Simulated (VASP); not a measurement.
Here is a VASP 6.6.1 calculation.

INCAR

```
  PREC = Accurate
  ENCUT = 500
  EDIFF = 1E-6
  ISMEAR = 1
  SIGMA = 0.2
  LREAL = F
  LASPH = T
  NELM = 120
  ALGO = Normal
  ISIF = 2
  LWAVE = F
  LCHARG = F
  GGA = PS
  NBANDS = 16
  GGA_COMPAT = F
```

File KPOINTS:

```
Automatic mesh
0
Gamma
  4 4 4
```

Contents of POSCAR:

```
Rb
1.0
    5.0882070000      0.0000000000      0.0000000000
   -2.5441030000      4.4065170000      0.0000000000
    0.0000000000      0.0000000000      8.4420580000
Rb
2
Direct
    0.3333333333      0.6666666667      0.2500000000
    0.6666666667      0.3333333333      0.7500000000
```

Potentials or basis: VASP PAW PBE potentials, release 64 (Rb_sv).

Command:

```sh
$ cat potpaw_PBE.64/Rb_sv/POTCAR > POTCAR
$ mpirun -np 1 vasp_std > vasp.out
```

Problem. Predict the band gap on the k mesh.

Solution. Zero (bands 9 and 10 overlap by 1.71 eV).

Problem. What does it give for the pressure?

Solution. -0.2 GPa.

Caveat: the PAW data sets were made with another functional, which shifts forces and pressure a little.

The PBEsol single point behind this (2 atoms in its input) took 27 s of wall time on one MPI rank of Intel Xeon (Emerald Rapids). The host was shared with other jobs, which can slow a run.
